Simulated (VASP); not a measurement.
# GaMoS2N (an interface model): single point with PBEsol+D3(BJ)

System: GaMoS2N (an interface model).

```xyz
5
Lattice="3.1478 0.0000 0.0000 -1.5739 2.7261 0.0000 0.0000 0.0000 21.3200" Properties=species:S:1:pos:R:3 pbc="T T T"
S     1.5739    0.9087    7.6077
S     1.5739    0.9087   10.7144
Mo    0.0000    1.8174    9.1596
Ga    0.0000    0.0000   13.6483
N     0.0000    1.8174   13.6900
```

* Program: VASP 6.6.1
* Task: single point
* Functional: PBEsol
* Dispersion: D3(BJ)
* Potentials or basis: VASP PAW PBE potentials, release 64 (S, Mo_sv, Ga_d, N)
* Cutoff: 520 eV
* k mesh: 12 × 12 × 1
* Occupations: gaussian, width 0.04 eV
* Spin: no spin polarisation

```json
{
  "Largest force": "0.007 eV/Å",
  "Band gap on the k mesh": "1.46 eV",
  "Dispersion energy per atom": "-0.233 eV"
}
```

Forces on the atoms (eV/Å):
```
S    0.000  0.000  0.000
S    0.000  0.000 -0.001
Mo   0.000  0.000 -0.002
Ga   0.000  0.000  0.007
N    0.000  0.000 -0.004
```

Levels at points of the mesh, in eV from the valence-band top:
| k point | band 18 | band 19 | band 20 | band 21 | band 22 | band 23 | band 24 | band 25 | band 26 | band 27 |
| --- | --- | --- | --- | --- | --- | --- | --- | --- | --- | --- |
| (0.00, 0.00, 0.00) | -1.81 | -1.61 | -0.24 | -0.14 | -0.14 | 2.55 | 2.55 | 2.84 | 2.84 | 3.15 |
| (0.50, 0.00, 0.00) | -2.29 | -2.12 | -1.24 | -1.00 | -0.40 | 2.07 | 2.55 | 3.63 | 4.15 | 4.68 |

Run time: 2.1 min on 1 thread of Intel(R) Xeon(R) Platinum 8375C CPU @ 2.90GHz (Ice Lake) (shared host), peak memory 0.37 GiB.

Caveat: the PAW data sets were made with another functional, which shifts forces and pressure a little.
